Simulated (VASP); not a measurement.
# ZrC (Fm-3m) in VASP: a series of runs

The runs below take ZrC through relaxation of cell and atoms, single point, with PBEsol+D4, BLYP+D4, PBEsol+U, LDA.

Everything below comes from runs of VASP 6.6.1. Logs are shortened: lines on timing, memory, paths and dates and some standing lists are left out, and cuts for length are marked.

## Step 1: The cell of the first run

The structure is cubic, space group Fm-3m (No. 225). The conventional cell has a = 4.730 Å, b = 4.730 Å, c = 4.730 Å, α = 90.00°, β = 90.00°, γ = 90.00°. Zr (site symmetry m-3m) has 6 C at 2.37 Å within 3.1 Å. C (site symmetry m-3m) has 6 Zr at 2.37 Å within 3.1 Å.

## Step 2: Relaxation of cell and atoms, PBEsol+D4

The input, INCAR:

```
SYSTEM = ZrC
ALGO = Normal
EDIFF = 1E-7
EDIFFG = -0.01
ENCUT = 600
GGA = PS
GGA_COMPAT = .FALSE.
IBRION = 2
ISIF = 3
ISMEAR = -1
IVDW = 13
LASPH = .TRUE.
LCHARG = .FALSE.
LREAL = .FALSE.
LWAVE = .FALSE.
NELM = 120
NELMIN = 4
NSW = 60
PREC = Accurate
SIGMA = 0.05
```

The input, KPOINTS:

```
k-points
0
G
  10 10 10
  0 0 0
```

The input, POSCAR:

```
ZrC
1.0
    0.0000000000      2.3650000000      2.3650000000
    2.3650000000      0.0000000000      2.3650000000
    2.3650000000      2.3650000000      0.0000000000
Zr C
1 1
Direct
    0.5000000000      0.5000000000      0.5000000000
    0.0000000000      0.0000000000      0.0000000000
```

Potentials or basis: VASP PAW PBE potentials, release 64 (Zr_sv, C).

Started as:

```sh
$ cat potpaw_PBE.64/Zr_sv/POTCAR potpaw_PBE.64/C/POTCAR > POTCAR
$ mpirun -np 1 vasp_std > vasp.out
```

OUTCAR:

```text
SYSTEM = ZrC
   EDIFF = 1E-7
   EDIFFG = -0.01
   ENCUT = 600
   GGA = PS
   IBRION = 2
   ISIF = 3
   ISMEAR = -1
   IVDW = 13
   LASPH = .TRUE.
   LREAL = .FALSE.
   NELM = 120
   NELMIN = 4
   NSW = 60
   PREC = Accurate

 ion  position               nearest neighbor table
   1  0.500  0.500  0.500-   2 2.37   2 2.37   2 2.37   2 2.37   2 2.37   2 2.37
   2  0.000  0.000  0.000-   1 2.37   1 2.37   1 2.37   1 2.37   1 2.37   1 2.37

  LATTYP: Found a face centered cubic cell.
 ALAT       =     4.7300000000

  Lattice vectors:

 A1 = (   0.0000000000,   2.3650000000,   2.3650000000)
 A2 = (   2.3650000000,   0.0000000000,   2.3650000000)
 A3 = (   2.3650000000,   2.3650000000,   0.0000000000)

Analysis of symmetry for initial positions (statically):
=====================================================================
 Subroutine PRICEL returns:
 Original cell was already a primitive cell.

 Routine SETGRP: Setting up the symmetry group for a
 face centered cubic supercell.

 Subroutine GETGRP returns: Found 48 space group operations
 (whereof 48 operations were pure point group operations)
 out of a pool of 48 trial point group operations.

The static configuration has the point symmetry O_h .

Analysis of symmetry for dynamics (positions and initial velocities):
=====================================================================
 Subroutine PRICEL returns:
 Original cell was already a primitive cell.

 Routine SETGRP: Setting up the symmetry group for a
 face centered cubic supercell.

 Subroutine GETGRP returns: Found 48 space group operations
 (whereof 48 operations were pure point group operations)
 out of a pool of 48 trial point group operations.

The dynamic configuration has the point symmetry O_h .

 Subroutine INISYM returns: Found 48 space group operations
 (whereof 48 operations are pure point group operations),
 and found     1 'primitive' translations

----------------------------------------------------------------------------------------

                                     Primitive cell

  volume of cell :      26.4560

  direct lattice vectors                    reciprocal lattice vectors
     0.000000000  2.365000000  2.365000000    -0.211416490  0.211416490  0.211416490
     2.365000000  0.000000000  2.365000000     0.211416490 -0.211416490  0.211416490
     2.365000000  2.365000000  0.000000000     0.211416490  0.211416490 -0.211416490

  length of vectors
     3.344615075  3.344615075  3.344615075     0.366184103  0.366184103  0.366184103

  position of ions in fractional coordinates (direct lattice)
     0.500000000  0.500000000  0.500000000
     0.000000000  0.000000000  0.000000000

  ion indices of the primitive-cell ions
   primitive index   ion index
                 1           1
                 2           2

----------------------------------------------------------------------------------------

 KPOINTS: k-points

Automatic generation of k-mesh.
 Grid dimensions read from file:
 generate k-points for:   10   10   10

 Generating k-lattice:

  Cartesian coordinates                     Fractional coordinates (reciprocal lattice)
    -0.021141649  0.021141649  0.021141649     0.100000000  0.000000000  0.000000000
     0.021141649 -0.021141649  0.021141649     0.000000000  0.100000000  0.000000000
     0.021141649  0.021141649 -0.021141649     0.000000000  0.000000000  0.100000000

  Length of vectors
     0.036618410  0.036618410  0.036618410

  Shift w.r.t. Gamma in fractional coordinates (k-lattice)
     0.000000000  0.000000000  0.000000000

 Subroutine IBZKPT returns following result:
 ===========================================

 Found     47 irreducible k-points:

 Following reciprocal coordinates:
            Coordinates               Weight
  0.000000  0.000000  0.000000      1.000000
  0.100000  0.000000  0.000000      8.000000
  0.200000  0.000000  0.000000      8.000000
  0.300000  0.000000  0.000000      8.000000
  0.400000  0.000000  0.000000      8.000000
  0.500000  0.000000  0.000000      4.000000
[... 16 lines left out ...]
  0.300000  0.300000  0.000000      6.000000
  0.400000  0.300000  0.000000     24.000000
 [... further k-points ...]
   k-points           NKPTS =     47   k-points in BZ     NKDIM =     47   number of bands    NBANDS=     12
   number of dos      NEDOS =    301   number of ions     NIONS =      2
   total plane-waves  NPLWV =  21952
   dimension x,y,z NGX =    28 NGY =   28 NGZ =   28
   dimension x,y,z NGXF=    56 NGYF=   56 NGZF=   56
   ions per type =               1   1
   NGX,Y,Z   is equivalent  to a cutoff of  13.92, 13.92, 13.92 a.u.
   NGXF,Y,Z  is equivalent  to a cutoff of  27.84, 27.84, 27.84 a.u.
 SYSTEM =  ZrC
   PREC   = accura    normal or accurate (medium, high low for compatibility)
   ISTART =      0    job   : 0-new  1-cont  2-samecut
   ICHARG =      2    charge: 1-file 2-atom 10-const
   ISPIN  =      1    spin polarized calculation?
   LNONCOLLINEAR =      F non collinear calculations
   LSORBIT =      F    spin-orbit coupling
   LASPH  =      T    aspherical Exc in radial PAW
   ENCUT  =  600.0 eV  44.10 Ry    6.64 a.u.   6.68  6.68  6.68*2*pi/ulx,y,z
   NELM   =    120;   NELMIN=  4; NELMDL= -5     # of ELM steps
   EDIFF  = 0.1E-06   stopping-criterion for ELM
   LREAL  =      F    real-space projection
   EDIFFG = -.1E-01   stopping-criterion for IOM
   NSW    =     60    number of steps for IOM
   IBRION =      2    ionic relax: 0-MD 1-quasi-New 2-CG
   NFREE  =      1    steps in history (QN), initial steepest desc. (CG)
   ISIF   =      3    stress and relaxation
   ISYM   =      2    0-nonsym 1-usesym 2-fastsym
   POTIM  = 0.5000    time-step for ionic-motion
   TEBEG  =    0.0;   TEEND  =   0.0 temperature during run
   PSTRESS=    0.0 pullay stress
   NELECT =      16.0000    total number of electrons
   NUPDOWN=      -1.0000    fix difference up-down
   EMIN   =  10.00;   EMAX   =-10.00  energy-range for DOS
   EFERMI =   0.00;   METHOD = LEGACY
   ISMEAR =    -1;   SIGMA  =   0.05  broadening in eV -4-tet -1-fermi 0-gaus
   EFERMI_NEDOS =   21; number of points for ismear=-14 and -15
   IALGO  =     38    algorithm
   IMIX   =      4    mixing-type and parameters
     AMIX     =   0.40;   BMIX     =  1.00
     AMIX_MAG =   1.60;   BMIX_MAG =  1.00
  volume/ion in A,a.u.               =      13.23        89.27
  Fermi-wavevector in a.u.,A,eV,Ry     =   1.384439  2.616209 26.077880  1.916670
  Thomas-Fermi vector in A             =   2.508943
   LORBIT       =      0    0 simple, 1 ext, 2 COOP (PROOUT), +10 PAW based schemes
   GGA     = PS    functional components
   LHFCALC =     F    Hartree Fock is set to
   AEXX    =    0.0000 exact exchange contribution
   IVDW    =    13    specifies the selected vdW correction
   LEPSILON=     F    determine dielectric tensor
   LRPA    =     F    only Hartree local field effects (RPA)
 conjugate gradient relaxation of ions
 non-spin polarized calculation
  energy-cutoff  :      600.00
  volume of cell :       26.46
 maximum number of plane-waves:       903
   NGX = 13   NGY = 13   NGZ = 13

--------------------------------------- Ionic step        1  -------------------------------------------

 number of electron      16.0000000 magnetization

 Free energy of the ion-electron system (eV)
  ---------------------------------------------------
  ext. energy  EPLUGINS =         0.00000000
  ---------------------------------------------------
  free energy    TOTEN  =       -20.54796280 eV

  energy without entropy =      -20.54532072  energy(sigma->0) =      -20.54664176

------------------------ aborting loop because EDIFF is reached ----------------------------------------

  DFT-D4 for vdW energy calculation

  Edisp (eV):   -0.28132

  FORCE on cell =-STRESS in cart. coord.  units (eV):
  Direction    XX          YY          ZZ          XY          YZ          ZX
  --------------------------------------------------------------------------------------
  -------------------------------------------------------------------------------------
  Total      -1.65770    -1.65770    -1.65770     0.00000     0.00000    -0.00000
  in kB    -100.39089  -100.39089  -100.39089     0.00000     0.00000    -0.00000
  external pressure =     -100.39 kB  Pullay stress =        0.00 kB

 VOLUME and BASIS-vectors are now :
 -----------------------------------------------------------------------------
  energy-cutoff  :      600.00
  volume of cell :       26.46
      direct lattice vectors                 reciprocal lattice vectors
     0.000000000  2.365000000  2.365000000    -0.211416490  0.211416490  0.211416490
     2.365000000  0.000000000  2.365000000     0.211416490 -0.211416490  0.211416490
     2.365000000  2.365000000  0.000000000     0.211416490  0.211416490 -0.211416490

 POSITION                                       TOTAL-FORCE (eV/Angst)
 -----------------------------------------------------------------------------------
      2.36500      2.36500      2.36500         0.000000     -0.000000      0.000000
      0.00000      0.00000      0.00000        -0.000000      0.000000     -0.000000
 -----------------------------------------------------------------------------------
    total drift:                                0.000000      0.000000      0.000000

  FREE ENERGIE OF THE ION-ELECTRON SYSTEM (eV)
  ---------------------------------------------------
  free  energy   TOTEN  =       -20.8292787441 eV

  energy  without entropy=      -20.8266366647  energy(sigma->0) =      -20.82795770

--------------------------------------- Ionic step        2  -------------------------------------------

 number of electron      16.0000000 magnetization

 E-fermi :  10.7581     XC(G=0): -12.7983

 val. band max:       10.7455632220   @ k =   0.4000   0.4000   0.0000
 cond. band min:      10.7787252302   @ k =   0.1000   0.1000   0.0000
 fundamental gap:      0.0331620083
 Fermi energy:        10.7581407030

 k-point     1 :       0.0000    0.0000    0.0000
  band No.  band energies     occupation
      1     -36.8618      2.00000
      2     -14.5138      2.00000
      3     -14.5138      2.00000
      4     -14.5138      2.00000
      5      -0.8943      2.00000
      6      11.7072      0.00000
      7      11.7072      0.00000
      8      11.7072      0.00000
      9      11.8079      0.00000
     10      11.8079      0.00000
     11      11.8079      0.00000
     12      13.8357      0.00000

 k-point     2 :       0.1000    0.0000    0.0000
  band No.  band energies     occupation
      1     -36.8464      2.00000
      2     -14.6462      2.00000
      3     -14.5244      2.00000
      4     -14.5244      2.00000
      5      -0.6219      2.00000
      6      10.2819      1.99985
      7      10.5851      1.93905
      8      10.5851      1.93905
      9      12.2351      0.00000
     10      12.2351      0.00000
     11      12.7367      0.00000
     12      15.0689      0.00000
[... 396 lines left out ...]
 POSITION                                       TOTAL-FORCE (eV/Angst)
 -----------------------------------------------------------------------------------
      2.32979      2.32979      2.32979         0.000000      0.000000     -0.000000
      0.00000      0.00000      0.00000         0.000000     -0.000000      0.000000
 -----------------------------------------------------------------------------------
    total drift:                                0.000000      0.000000      0.000000

  FREE ENERGIE OF THE ION-ELECTRON SYSTEM (eV)
  ---------------------------------------------------
  free  energy   TOTEN  =       -20.8680474767 eV

  energy  without entropy=      -20.8655568301  energy(sigma->0) =      -20.86680215

--------------------------------------- Ionic step        4  -------------------------------------------

 number of electron      16.0000000 magnetization

 Free energy of the ion-electron system (eV)
  ---------------------------------------------------
  ext. energy  EPLUGINS =         0.00000000
  ---------------------------------------------------
  free energy    TOTEN  =       -20.57265805 eV

  energy without entropy =      -20.57016993  energy(sigma->0) =      -20.57141399

 E-fermi :   9.8189     XC(G=0): -12.4139

 val. band max:        9.7478039236   @ k =   0.4000   0.4000   0.0000
 cond. band min:       9.8854715460   @ k =   0.1000   0.1000   0.0000
 fundamental gap:      0.1376676224
 Fermi energy:         9.8189320493

 k-point     1 :       0.0000    0.0000    0.0000
  band No.  band energies     occupation
      1     -38.0635      2.00000
      2     -15.7858      2.00000
      3     -15.7858      2.00000
      4     -15.7858      2.00000
      5      -1.5686      2.00000
      6      10.7656      0.00000
      7      10.7656      0.00000
      8      10.7656      0.00000
      9      10.8723      0.00000
     10      10.8723      0.00000
     11      10.8723      0.00000
     12      12.6911      0.00000

 k-point     2 :       0.1000    0.0000    0.0000
  band No.  band energies     occupation
      1     -38.0525      2.00000
      2     -15.8849      2.00000
      3     -15.7943      2.00000
      4     -15.7943      2.00000
      5      -1.3301      2.00000
      6       9.4126      1.99941
      7       9.7168      1.77054
      8       9.7168      1.77054
      9      11.2640      0.00000
     10      11.2640      0.00000
     11      11.7291      0.00000
     12      13.8369      0.00000
[... 356 lines left out ...]
 POSITION                                       TOTAL-FORCE (eV/Angst)
 -----------------------------------------------------------------------------------
      2.32907      2.32907      2.32907        -0.000000      0.000000     -0.000000
      2.32907      2.32907      4.65814         0.000000      0.000000      0.000000
 -----------------------------------------------------------------------------------
    total drift:                                0.000000      0.000000      0.000000

  FREE ENERGIE OF THE ION-ELECTRON SYSTEM (eV)
  ---------------------------------------------------
  free  energy   TOTEN  =       -20.8680671632 eV

  energy  without entropy=      -20.8655790415  energy(sigma->0) =      -20.86682310

 reached required accuracy - stopping structural energy minimisation
```

Run time: 2 min. Hardware: 1 thread of Intel Xeon 8259CL, shared host; peak memory 0.18 GiB.

What came out:

* Free energy: -20.8681 eV
* Relaxed volume: 12.63 Å³/atom
* Relaxed cell: a = 3.294 Å, b = 3.294 Å, c = 3.294 Å, α = 60.00°, β = 60.00°, γ = 60.00°
* Space group after relaxing (to 0.1 Å): Fm-3m (No. 225)
* Energy gained by relaxing: 19.4 meV/atom
* Ionic steps: 4
* Pressure after relaxing: 0.0 GPa
* Band gap on the k mesh: zero (bands 8 and 9 overlap by 1.28 eV)
* Dispersion energy per atom: -0.148 eV

Step by step:
```tsv
step	energy change (eV)	largest force (eV/Å)	pressure (GPa)	volume (Å³)
1	0.0000	0.0000	-10.04	26.46
2	0.0772	0.0000	21.32	23.41
3	-0.0388	0.0000	-0.24	25.29
4	-0.0388	0.0000	-0.02	25.27
```

Final structure:
```yaml
crystal:
  lattice:
    - [0.00000, 2.32907, 2.32907]
    - [2.32907, 0.00000, 2.32907]
    - [2.32907, 2.32907, 0.00000]
  atoms:
    - { symbol: Zr, position: [0.50000, 0.50000, 0.50000] }
    - { symbol: C, position: [0.00000, 0.00000, 0.00000] }
```

Levels at points of the mesh, in eV from the Fermi level:
```csv
k point,band 4,band 5,band 6,band 7,band 8,band 9,band 10,band 11,band 12
"(0.00, 0.00, 0.00)",-25.60,-11.39,0.95,0.95,0.95,1.05,1.05,1.05,2.87
"(0.50, 0.00, 0.00)",-25.69,-8.13,-5.45,-3.04,-3.04,4.63,4.63,5.49,6.58
"(0.50, 0.50, 0.00)",-25.92,-10.23,-2.03,-1.92,0.09,0.09,4.60,5.86,5.86
```

Caveat: the PAW data sets were made with another functional, which shifts forces and pressure a little.

## Step 3: Relaxation of cell and atoms, BLYP+D4

The input, INCAR:

```
PREC = Accurate
ENCUT = 600
EDIFF = 1E-7
ISMEAR = -1
SIGMA = 0.05
LREAL = F
LASPH = T
NELM = 120
ALGO = Normal
ISIF = 3
LWAVE = F
LCHARG = F
GGA = B5
ALDAX = 1.0
AGGAX = 1.0
AGGAC = 1.0
ALDAC = 0.0
IVDW = 13
VDW_S6 = 1.0
VDW_S8 = 2.34076671
VDW_A1 = 0.44488865
VDW_A2 = 4.0933009
IBRION = 2
NSW = 60
EDIFFG = -0.01
GGA_COMPAT = F
NELMIN = 4
```

The input, KPOINTS:

```
regular mesh
0
Gamma
  10 10 10
```

POSCAR is that of step 2.

Potentials or basis: VASP PAW PBE potentials, release 64 (Zr_sv, C).

Started as:

```sh
$ cat potpaw_PBE.64/Zr_sv/POTCAR potpaw_PBE.64/C/POTCAR > POTCAR
$ mpirun -np 1 vasp_std > vasp.out
```

Run time: 2 min. Hardware: 1 thread of Intel Xeon 8259CL, shared host; peak memory 0.18 GiB.

Results (log left out):

```
Free energy                           : -18.6007 eV
Relaxed volume                        : 13.13 Å³/atom
Relaxed cell                          : a = 3.336 Å, b = 3.336 Å, c = 3.336 Å, α = 60.00°, β = 60.00°, γ = 60.00°
Space group after relaxing (to 0.1 Å) : Fm-3m (No. 225)
Energy gained by relaxing             : 0.5 meV/atom
Ionic steps                           : 3
Pressure after relaxing               : 0.0 GPa
Band gap on the k mesh                : zero (bands 8 and 9 overlap by 1.22 eV)
Dispersion energy per atom            : -0.459 eV
```

The path:
| step | energy change (eV) | largest force (eV/Å) | pressure (GPa) | volume (Å³) |
| --- | --- | --- | --- | --- |
| 1 | 0.0000 | 0.0000 | -1.65 | 26.46 |
| 2 | 0.0015 | 0.0000 | 2.67 | 25.94 |
| 3 | -0.0011 | 0.0000 | -0.01 | 26.25 |

Final structure:
```xyz
2
Lattice="0.0000 2.3589 2.3589 2.3589 0.0000 2.3589 2.3589 2.3589 0.0000" Properties=species:S:1:pos:R:3 pbc="T T T"
Zr    2.3589    2.3589    2.3589
C     0.0000    0.0000    0.0000
```

Levels at points of the mesh, in eV from the Fermi level:
```tsv
k point	band 5	band 6	band 7	band 8	band 9	band 10	band 11	band 12
(0.00, 0.00, 0.00)	-11.17	0.88	0.88	0.88	1.08	1.08	1.08	2.72
(0.50, 0.00, 0.00)	-8.24	-5.12	-2.91	-2.91	4.32	4.32	5.16	6.84
(0.50, 0.50, 0.00)	-10.09	-1.96	-1.61	0.04	0.04	4.28	5.42	5.42
```

Caveat: the PAW data sets were made with another functional, which shifts forces and pressure a little.

(Part 1 of 2 ends here.)

The gap in the log of VASP goes by the Fermi energy; the results here count the filled bands.